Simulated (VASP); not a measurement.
Wanted: the native input for a VASP 6.6.1 run.

```yaml
Task: single point
Functional: PBEsol
Potentials_or_basis: VASP PAW PBE potentials, release 64 (Co, Si)
Cutoff: 520 eV
k_mesh: 10 × 10 × 10
Occupations: gaussian, width 0.15 eV
Spin: no spin polarisation
Dipole_correction: no
Further_INCAR_settings: ALGO = Fast; EDIFF = 1e-07; NBANDS = 46
```

The structure of CoSi2 lies in POSCAR:

```
CoSi2
1.0
    5.3125079440      0.0000000000      0.0000000000
    0.0000000000     -5.3125079440      0.0000000000
    0.0000000000      0.0000000000     -5.3125079440
Co Si
4 8
Direct
   -0.0332755635     -0.0332755635      0.0000000000
    0.5000000000      0.5000000000      0.0000000000
    0.5000000000      0.0000000000      0.5000000000
    0.0000000000      0.5000000000      0.5000000000
    0.2500000000      0.2500000000      0.2500000000
    0.7500000000      0.7500000000      0.2500000000
    0.7500000000      0.2500000000      0.7500000000
    0.2500000000      0.7500000000      0.7500000000
    0.7500000000      0.7500000000      0.7500000000
    0.2500000000      0.2500000000      0.7500000000
    0.2500000000      0.7500000000      0.2500000000
    0.7500000000      0.2500000000      0.2500000000
```

This cell differs from its parent crystal: atom 1 (Co) moved +0.250 Å towards its neighbour atom 2 (Co) at 3.757 Å.

These files were run (other wordings do the same):

INCAR

```
ALGO     = Fast           # electronic algorithm
EDIFF    = 1E-7           # SCF threshold, eV
ENCUT    = 520            # plane-wave cutoff, eV
GGA      = PS             # functional
ISIF     = 2              # what is computed and relaxed
ISMEAR   = 0              # smearing method
LASPH    = True           # aspherical terms in the spheres
LCHARG   = True           # write CHGCAR
LELF     = True           # ELF
LREAL    = False          # projectors in reciprocal space
LVHAR    = True         
LWAVE    = False          # write WAVECAR
NBANDS   = 46             # bands
NELM     = 80             # most SCF steps
PREC     = Accurate       # precision mode
SIGMA    = 0.15           # smearing width, eV
```

KPOINTS

```
k-points
0
Gamma
  10 10 10
```

Potentials or basis: VASP PAW PBE potentials, release 64 (Co, Si).

Command:

```console
$ cat potpaw_PBE.64/Co/POTCAR potpaw_PBE.64/Si/POTCAR > POTCAR
$ mpirun -np 1 vasp_std > vasp.out
```

It gave:

- Pressure: 1.7 GPa
- Largest force: 3.993 eV/Å
- Band gap on the k mesh: zero (bands 34 and 35 overlap by 1.49 eV)

Caveat: the cell differs from its parent crystal (atom 1 (Co) moved +0.250 Å towards its neighbour atom 2 (Co) at 3.757 Å); the PAW data sets were made with another functional, which shifts forces and pressure a little; the run has no spin polarisation.

It took 58 min on 1 thread of Oxide Virtual Turin-like Processor, with other jobs on the host, peak memory 0.9 GiB.
